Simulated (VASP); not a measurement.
Sb, 1 atom in the cell. Symmetry: Pm-3m, No. 221, cubic system. The conventional cell has a = 3.083 Å, b = 3.083 Å, c = 3.083 Å, α = 90.00°, β = 90.00°, γ = 90.00°. Sb (site symmetry m-3m) has 6 Sb at 3.08 Å within 4.1 Å. This isn't the form of Sb at room conditions, which is rhombohedral.

```yaml
Program: VASP 6.6.1
Task: single point
Functional: PBEsol
Potentials_or_basis: VASP PAW PBE potentials, release 64 (Sb)
Cutoff: 500 eV
k_mesh: 6 × 6 × 6
Occupations: gaussian, width 0.1 eV
Spin: no spin polarisation
Dipole_correction: no
Further_INCAR_settings: ALGO = Normal; EDIFF = 1e-06; NBANDS = 8
```

Potentials or basis: VASP PAW PBE potentials, release 64 (Sb).

The run is started by

```bash
$ cat potpaw_PBE.64/Sb/POTCAR > POTCAR
$ mpirun -np 1 vasp_std > vasp.out
```

Hardware: 1 thread of Intel(R) Xeon(R) Processor (Emerald Rapids) (shared host).

Q: How long does it take, and how much memory?

A: It took 4.1 s on 1 thread of Intel(R) Xeon(R) Processor (Emerald Rapids) (shared host), peak memory 0.13 GiB. Counts: scf iterations 9, k points 20.
